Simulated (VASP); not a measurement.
# Ta (P6_3/mmc) in VASP: a series of runs

Aim: see how the results for Ta move with the level of theory and the settings. Levels: PBEsol, PBEsol+D3(BJ). Tasks: single point, relaxation of cell and atoms.

All numbers are computed with VASP 6.6.1; they aren't measurements. Logs are shortened: lines on timing, memory, paths and dates and some standing lists are left out, and cuts for length are marked.

### Step 1. The cell of the first run

It takes space group P6_3/mmc (No. 194, hexagonal). The conventional cell has a = 2.857 Å, b = 2.857 Å, c = 5.119 Å, α = 90.00°, β = 90.00°, γ = 120.00°. Within 3.8 Å of Ta (site symmetry -6m2) lie 12 Ta at 2.86 to 3.05 Å.

This isn't the form of Ta at room conditions, which is bcc.

### Step 2. Single point, PBEsol

Input file INCAR:

```
SYSTEM = Ta
ALGO = Normal
EDIFF = 1E-6
ENCUT = 500
GGA = PS
GGA_COMPAT = .FALSE.
ISIF = 2
ISMEAR = 1
LASPH = .TRUE.
LCHARG = .FALSE.
LREAL = .FALSE.
LWAVE = .FALSE.
NBANDS = 18
NELM = 120
PREC = Accurate
SIGMA = 0.1
```

Input file KPOINTS:

```
k-points
0
G
  11 11 5
  0 0 0
```

Input file POSCAR:

```
Ta
1.0
    2.8574391716      0.0000000000      0.0000000000
   -1.4287195858      2.4746149124      0.0000000000
    0.0000000000      0.0000000000      5.1194628100
Ta
2
Direct
    0.6666666667      0.3333333333      0.7500000000
    0.3333333333      0.6666666667      0.2500000000
```

Potentials or basis: VASP PAW PBE potentials, release 64 (Ta_pv).

Run with:

```console
> cat potpaw_PBE.64/Ta_pv/POTCAR > POTCAR
> mpirun -np 1 vasp_std > vasp.out
```

OUTCAR:

```text
SYSTEM = Ta
   EDIFF = 1E-6
   ENCUT = 500
   GGA = PS
   ISIF = 2
   ISMEAR = 1
   LASPH = .TRUE.
   LREAL = .FALSE.
   NELM = 120
   PREC = Accurate

 ion  position               nearest neighbor table
   1  0.667  0.333  0.750-   2 3.05   2 3.05   2 3.05   2 3.05   2 3.05   2 3.05
   2  0.333  0.667  0.250-   1 3.05   1 3.05   1 3.05   1 3.05   1 3.05   1 3.05

  LATTYP: Found a hexagonal cell.
 ALAT       =     2.8574391716
 C/A-ratio  =     1.7916261738

  Lattice vectors:

 A1 = (   2.8574391716,   0.0000000000,   0.0000000000)
 A2 = (  -1.4287195858,   2.4746149124,   0.0000000000)
 A3 = (   0.0000000000,   0.0000000000,   5.1194628100)

Analysis of symmetry for initial positions (statically):
=====================================================================
 Subroutine PRICEL returns:
 Original cell was already a primitive cell.

 Routine SETGRP: Setting up the symmetry group for a
 hexagonal supercell.

 Subroutine GETGRP returns: Found 24 space group operations
 (whereof 12 operations were pure point group operations)
 out of a pool of 24 trial point group operations.

The static configuration has the point symmetry D_3d.
 The point group associated with its full space group is D_6h.

Analysis of symmetry for dynamics (positions and initial velocities):
=====================================================================
 Subroutine PRICEL returns:
 Original cell was already a primitive cell.

 Routine SETGRP: Setting up the symmetry group for a
 hexagonal supercell.

 Subroutine GETGRP returns: Found 24 space group operations
 (whereof 12 operations were pure point group operations)
 out of a pool of 24 trial point group operations.

The dynamic configuration has the point symmetry D_3d.
 The point group associated with its full space group is D_6h.

 Subroutine INISYM returns: Found 24 space group operations
 (whereof 12 operations are pure point group operations),
 and found     1 'primitive' translations

----------------------------------------------------------------------------------------

                                     Primitive cell

  volume of cell :      36.2000

  direct lattice vectors                    reciprocal lattice vectors
     2.857439172  0.000000000  0.000000000     0.349963705  0.202051639  0.000000000
    -1.428719586  2.474614912  0.000000000     0.000000000  0.404103279  0.000000000
     0.000000000  0.000000000  5.119462810     0.000000000  0.000000000  0.195332994

  length of vectors
     2.857439172  2.857439172  5.119462810     0.404103279  0.404103279  0.195332994

  position of ions in fractional coordinates (direct lattice)
     0.666666667  0.333333333  0.750000000
     0.333333333  0.666666667  0.250000000

  ion indices of the primitive-cell ions
   primitive index   ion index
                 1           1
                 2           2

----------------------------------------------------------------------------------------

 KPOINTS: k-points

Automatic generation of k-mesh.
 Grid dimensions read from file:
 generate k-points for:   11   11    5

 Generating k-lattice:

  Cartesian coordinates                     Fractional coordinates (reciprocal lattice)
     0.031814882  0.018368331  0.000000000     0.090909091  0.000000000  0.000000000
     0.000000000  0.036736662  0.000000000     0.000000000  0.090909091  0.000000000
     0.000000000  0.000000000  0.039066599     0.000000000  0.000000000  0.200000000

  Length of vectors
     0.036736662  0.036736662  0.039066599

  Shift w.r.t. Gamma in fractional coordinates (k-lattice)
     0.000000000  0.000000000  0.000000000

 Subroutine IBZKPT returns following result:
 ===========================================

 Found     48 irreducible k-points:

 Following reciprocal coordinates:
            Coordinates               Weight
  0.000000  0.000000  0.000000      1.000000
  0.090909  0.000000  0.000000      6.000000
  0.181818  0.000000  0.000000      6.000000
  0.272727 -0.000000  0.000000      6.000000
  0.363636  0.000000  0.000000      6.000000
  0.454545 -0.000000  0.000000      6.000000
[... 16 lines left out ...]
  0.090909  0.090909  0.200000     12.000000
  0.181818  0.090909  0.200000     24.000000
 [... further k-points ...]
   k-points           NKPTS =     48   k-points in BZ     NKDIM =     48   number of bands    NBANDS=     18
   number of dos      NEDOS =    301   number of ions     NIONS =      2
   total plane-waves  NPLWV =  23040
   dimension x,y,z NGX =    24 NGY =   24 NGZ =   40
   dimension x,y,z NGXF=    48 NGYF=   48 NGZF=   80
   ions per type =               2
   NGX,Y,Z   is equivalent  to a cutoff of  13.96, 13.96, 12.99 a.u.
   NGXF,Y,Z  is equivalent  to a cutoff of  27.93, 27.93, 25.98 a.u.
 SYSTEM =  Ta
   PREC   = accura    normal or accurate (medium, high low for compatibility)
   ISTART =      0    job   : 0-new  1-cont  2-samecut
   ICHARG =      2    charge: 1-file 2-atom 10-const
   ISPIN  =      1    spin polarized calculation?
   LNONCOLLINEAR =      F non collinear calculations
   LSORBIT =      F    spin-orbit coupling
   LASPH  =      T    aspherical Exc in radial PAW
   ENCUT  =  500.0 eV  36.75 Ry    6.06 a.u.   5.21  5.21  9.33*2*pi/ulx,y,z
   NELM   =    120;   NELMIN=  2; NELMDL= -5     # of ELM steps
   EDIFF  = 0.1E-05   stopping-criterion for ELM
   LREAL  =      F    real-space projection
   EDIFFG = 0.1E-04   stopping-criterion for IOM
   NSW    =      0    number of steps for IOM
   IBRION =     -1    ionic relax: 0-MD 1-quasi-New 2-CG
   NFREE  =      0    steps in history (QN), initial steepest desc. (CG)
   ISIF   =      2    stress and relaxation
   ISYM   =      2    0-nonsym 1-usesym 2-fastsym
   POTIM  = 0.5000    time-step for ionic-motion
   TEBEG  =    0.0;   TEEND  =   0.0 temperature during run
   PSTRESS=    0.0 pullay stress
   NELECT =      22.0000    total number of electrons
   NUPDOWN=      -1.0000    fix difference up-down
   EMIN   =  10.00;   EMAX   =-10.00  energy-range for DOS
   EFERMI =   0.00;   METHOD = LEGACY
   ISMEAR =     1;   SIGMA  =   0.10  broadening in eV -4-tet -1-fermi 0-gaus
   EFERMI_NEDOS =   21; number of points for ismear=-14 and -15
   IALGO  =     38    algorithm
   IMIX   =      4    mixing-type and parameters
     AMIX     =   0.40;   BMIX     =  1.00
     AMIX_MAG =   1.60;   BMIX_MAG =  1.00
  volume/ion in A,a.u.               =      18.10       122.14
  Fermi-wavevector in a.u.,A,eV,Ry     =   1.386690  2.620464 26.162768  1.922909
  Thomas-Fermi vector in A             =   2.510982
   LORBIT       =      0    0 simple, 1 ext, 2 COOP (PROOUT), +10 PAW based schemes
   GGA     = PS    functional components
   LHFCALC =     F    Hartree Fock is set to
   AEXX    =    0.0000 exact exchange contribution
   IVDW    =     0    specifies the selected vdW correction
   LEPSILON=     F    determine dielectric tensor
   LRPA    =     F    only Hartree local field effects (RPA)
 non-spin polarized calculation
 Methfessel and Paxton  Order N= 1 SIGMA  =   0.10
  energy-cutoff  :      500.00
  volume of cell :       36.20
 maximum number of plane-waves:       931
 NGX is ok and might be reduce to    24

 number of electron      22.0000001 magnetization

 Free energy of the ion-electron system (eV)
  ---------------------------------------------------
  ext. energy  EPLUGINS =         0.00000000
  ---------------------------------------------------
  free energy    TOTEN  =       -24.52630061 eV

  energy without entropy =      -24.52538223  energy(sigma->0) =      -24.52599448

 E-fermi :   5.7597     XC(G=0): -12.6895

 val. band max:        5.7539888454   @ k =   0.2727   0.1818   0.2000
 cond. band min:       5.7823100880   @ k =   0.3636   0.1818   0.0000
 fundamental gap:      0.0283212426
 Fermi energy:         5.7596821295

 k-point     1 :       0.0000    0.0000    0.0000
  band No.  band energies     occupation
      1     -28.7825      2.00000
      2     -27.8650      2.00000
      3     -27.7237      2.00000
      4     -27.7237      2.00000
      5     -27.6338      2.00000
      6     -27.6338      2.00000
[... 10 lines left out ...]
     17      11.0747      0.00000
     18      11.0747      0.00000

 k-point     2 :       0.0909    0.0000    0.0000
  band No.  band energies     occupation
      1     -28.7525      2.00000
      2     -27.8678      2.00000
      3     -27.8224      2.00000
      4     -27.7502      2.00000
      5     -27.7345      2.00000
      6     -27.6519      2.00000
[... 10 lines left out ...]
     17      11.2052      0.00000
     18      11.7479      0.00000

 k-point     3 :       0.1818    0.0000    0.0000
  band No.  band energies     occupation
      1     -28.6684      2.00000
      2     -28.0833      2.00000
      3     -27.9950      2.00000
      4     -27.8788      2.00000
      5     -27.8190      2.00000
      6     -27.7015      2.00000
[... 10 lines left out ...]
     17      11.4026      0.00000
     18      13.0975      0.00000

 k-point     4 :       0.2727   -0.0000    0.0000
  band No.  band energies     occupation
      1     -28.5466      2.00000
      2     -28.4165      2.00000
      3     -28.3176      2.00000
      4     -27.9059      2.00000
      5     -27.9041      2.00000
      6     -27.7678      2.00000
[... 375 lines left out ...]
      4     -28.0130      2.00000
      5     -28.0022      2.00000
      6     -27.8814      2.00000
[... 10 lines left out ...]
     17      12.5781      0.00000
     18      12.8751      0.00000

 k-point    23 :       0.0909    0.0909    0.2000
  band No.  band energies     occupation
      1     -28.6277      2.00000
      2     -28.0142      2.00000
      3     -27.9716      2.00000
      4     -27.8790      2.00000
      5     -27.7773      2.00000
      6     -27.7086      2.00000
[... 10 lines left out ...]
     17      11.0386      0.00000
     18      12.0093      0.00000

 k-point    24 :       0.1818    0.0909    0.2000
  band No.  band energies     occupation
      1     -28.5561      2.00000
      2     -28.2557      2.00000
      3     -28.2131      2.00000
      4     -27.9401      2.00000
      5     -27.8637      2.00000
      6     -27.7851      2.00000
[... 10 lines left out ...]
     17      10.9591      0.00000
     18      12.7040      0.00000

 [... further k-points ...]
[... 5 lines left out ...]
  --------------------------------------------------------------------------------------
  -------------------------------------------------------------------------------------
  Total        0.0274156      0.0274156      0.0212657     -0.0000000     -0.0000000      0.0000000
  in kB        1.2133848      1.2133848      0.9411994     -0.0000000     -0.0000000      0.0000000
  external PRESSURE =       1.1226563 kB  Pullay stress =       0.0000000 kB

 VOLUME and BASIS-vectors are now :
 -----------------------------------------------------------------------------
  energy-cutoff  :      500.00
  volume of cell :       36.20
      direct lattice vectors                 reciprocal lattice vectors
     2.857439172  0.000000000  0.000000000     0.349963705  0.202051639  0.000000000
    -1.428719586  2.474614912  0.000000000     0.000000000  0.404103279  0.000000000
     0.000000000  0.000000000  5.119462810     0.000000000  0.000000000  0.195332994

 POSITION                                       TOTAL-FORCE (eV/Angst)
 -----------------------------------------------------------------------------------
      1.42872      0.82487      3.83960         0.000000     -0.000000      0.000000
     -0.00000      1.64974      1.27987        -0.000000      0.000000      0.000000
 -----------------------------------------------------------------------------------
    total drift:                                0.000000     -0.000000      0.000000

  FREE ENERGIE OF THE ION-ELECTRON SYSTEM (eV)
  ---------------------------------------------------
  free  energy   TOTEN  =       -24.5263006081 eV

  energy  without entropy=      -24.5253822313  energy(sigma->0) =      -24.52599448
```

Wall time 20 s (1 thread of Intel Xeon 8481C, shared host); peak memory 0.17 GiB.

What came out:

| Quantity | Value |
| --- | --- |
| Free energy | -24.5263 eV |
| Pressure | 0.1 GPa |
| Band gap on the k mesh | zero (bands 11 and 12 overlap by 1.62 eV) |

Levels at points of the mesh, in eV from the Fermi level:
```
           k point  band 8  band 9  band 10  band 11  band 12  band 13  band 14  band 15
(0.00, 0.00, 0.00)   -5.10   -0.72    -0.09     0.55     0.55     1.13     1.13     3.08
```

Caveat: the PAW data sets were made with another functional, which shifts forces and pressure a little; spin-orbit coupling is left out, which moves the levels of the heavy elements.

### Step 3. Relaxation of cell and atoms, PBEsol

This run uses another cell than the first one, of 18.82 Å³/atom.

Input file INCAR:

```
SYSTEM = Ta
ALGO     = Normal         ! electronic algorithm
EDIFF    = 1E-7           ! SCF threshold, eV
EDIFFG   = -0.01          ! ionic threshold
ENCUT    = 500            ! plane-wave cutoff, eV
GGA      = PS             ! functional
GGA_COMPAT= .False.      
IBRION   = 2              ! ionic algorithm
ISIF     = 3              ! what is computed and relaxed
ISMEAR   = 1              ! smearing method
LASPH    = .True.         ! aspherical terms in the spheres
LCHARG   = .False.        ! write CHGCAR
LREAL    = .False.        ! projectors in reciprocal space
LWAVE    = .False.        ! write WAVECAR
NELM     = 120            ! most SCF steps
NELMIN   = 4            
NSW      = 80             ! ionic steps
PREC     = Accurate       ! precision mode
SIGMA    = 0.1            ! smearing width, eV
```

Input file KPOINTS:

```
k-points
0
Gamma
  11 11 5
  0 0 0
```

Input file POSCAR:

```
Ta
1.0
    2.9003720000      0.0000000000      0.0000000000
   -1.4501860000      2.5117960000      0.0000000000
    0.0000000000      0.0000000000      5.1662740000
Ta
2
Direct
    0.6666666667      0.3333333333      0.7500000000
    0.3333333333      0.6666666667      0.2500000000
```

Potentials or basis: VASP PAW PBE potentials, release 64 (Ta_pv).

Run with:

```console
> cat potpaw_PBE.64/Ta_pv/POTCAR > POTCAR
> mpirun -np 1 vasp_std > vasp.out
```

Run time: 1.7 min. Hardware: 1 thread of Intel Xeon 8481C, shared host; peak memory 0.18 GiB.

Results (log left out):

| Quantity | Value |
| --- | --- |
| Free energy | -24.5268 eV |
| Relaxed volume | 18.11 Å³/atom |
| Relaxed cell | a = 2.858 Å, b = 2.858 Å, c = 5.121 Å, α = 90.00°, β = 90.00°, γ = 120.00° |
| Space group after relaxing (to 0.1 Å) | P6_3/mmc (No. 194) |
| Energy gained by relaxing | 17.3 meV/atom |
| Ionic steps | 9 |
| Pressure after relaxing | 0.0 GPa |
| Band gap on the k mesh | zero (bands 11 and 12 overlap by 1.61 eV) |

Step by step:
| step | energy change (eV) | largest force (eV/Å) | pressure (GPa) | volume (Å³) |
| --- | --- | --- | --- | --- |
| 1 | 0.0000 | 0.0000 | -7.36 | 37.64 |
| 2 | 0.1689 | 0.0000 | 22.34 | 33.12 |
| 3 | -0.0346 | 0.0000 | -0.22 | 36.26 |
| 4 | -0.0346 | 0.0000 | 0.01 | 36.22 |
| 5 | -0.0346 | 0.0000 | 0.17 | 36.19 |
| 6 | -0.0347 | 0.0000 | -0.28 | 36.28 |
| 7 | -0.0347 | 0.0000 | -0.08 | 36.24 |
| 8 | -0.0347 | 0.0000 | 0.07 | 36.21 |
| 9 | -0.0347 | 0.0000 | 0.01 | 36.22 |

Final structure:
```xyz
2
Lattice="2.8581 0.0000 0.0000 -1.4290 2.4752 0.0000 0.0000 0.0000 5.1206" Properties=species:S:1:pos:R:3 pbc="T T T"
Ta    1.4290    0.8251    3.8404
Ta    0.0000    1.6501    1.2801
```

Levels at points of the mesh, in eV from the Fermi level:
| k point | band 8 | band 9 | band 10 | band 11 | band 12 | band 13 | band 14 | band 15 |
| --- | --- | --- | --- | --- | --- | --- | --- | --- |
| (0.00, 0.00, 0.00) | -5.10 | -0.72 | -0.09 | 0.55 | 0.55 | 1.13 | 1.13 | 3.08 |

Caveat: the PAW data sets were made with another functional, which shifts forces and pressure a little; spin-orbit coupling is left out, which moves the levels of the heavy elements.

### Step 4. Single point, PBEsol+D3(BJ)

This run uses another cell than the first one, of 17.53 Å³/atom.

Input file INCAR:

```
PREC = Accurate
ENCUT = 500
EDIFF = 1E-6
ISMEAR = 1
SIGMA = 0.1
LREAL = F
LASPH = T
NELM = 120
ALGO = Normal
ISIF = 2
LWAVE = F
LCHARG = F
GGA = PS
IVDW = 12
NBANDS = 18
GGA_COMPAT = F
```

Input file KPOINTS:

```
Automatic mesh
0
Gamma
  11 11 5
```

Input file POSCAR:

```
Ta
1.0
    2.8306150024      0.0000000000      0.0000000000
   -1.4153075012      2.4513845004      0.0000000000
    0.0000000000      0.0000000000      5.0522180325
Ta
2
Direct
    0.6666666667      0.3333333333      0.7500000000
    0.3333333333      0.6666666667      0.2500000000
```

Run with:

```console
> cat potpaw_PBE.64/Ta_pv/POTCAR > POTCAR
> mpirun -np 1 vasp_std > vasp.out
```

It took 18 s on 1 thread of Intel Xeon 8481C, shared host; peak memory 0.18 GiB.

It converged, with:

* Free energy: -25.9972 eV
* Pressure: 0.2 GPa
* Band gap on the k mesh: zero (bands 11 and 12 overlap by 1.72 eV)
* Dispersion energy per atom: -0.748 eV

Levels at points of the mesh, in eV from the Fermi level:
```csv
k point,band 9,band 10,band 11,band 12,band 13,band 14
"(0.00, 0.00, 0.00)",-0.74,0.05,0.54,0.54,1.15,1.15
```

Caveat: the PAW data sets were made with another functional, which shifts forces and pressure a little; spin-orbit coupling is left out, which moves the levels of the heavy elements.

### Step 5. Overview

| task | level | cell | gap on the mesh (eV) | pressure (GPa) |
| --- | --- | --- | --- | --- |
| single point | PBEsol | a = 2.857, b = 2.857, c = 5.119 Å, angles 90.0, 90.0, 120.0°, 2 atoms | none | 0.1 |
| relaxation of cell and atoms | PBEsol | relaxed from a = 2.900, b = 2.900, c = 5.166 Å, angles 90.0, 90.0, 120.0°, 2 atoms | none | 0.0 |
| single point | PBEsol+D3(BJ) | a = 2.831, b = 2.831, c = 5.052 Å, angles 90.0, 90.0, 120.0°, 2 atoms | none | 0.2 |

Alike in all rows: potentials or basis VASP PAW PBE potentials, release 64 (Ta_pv); no spin polarisation; k mesh 11 × 11 × 5; cutoff (eV) 500; smearing methfessel-paxton 0.1 eV.

Caveats: the PAW data sets were made with another functional, which shifts forces and pressure a little; spin-orbit coupling is left out, which moves the levels of the heavy elements.

Total energies depend on the potentials used, so only differences within one code and one set of settings carry meaning.

The gap in the log of VASP goes by the Fermi energy; the results here count the filled bands.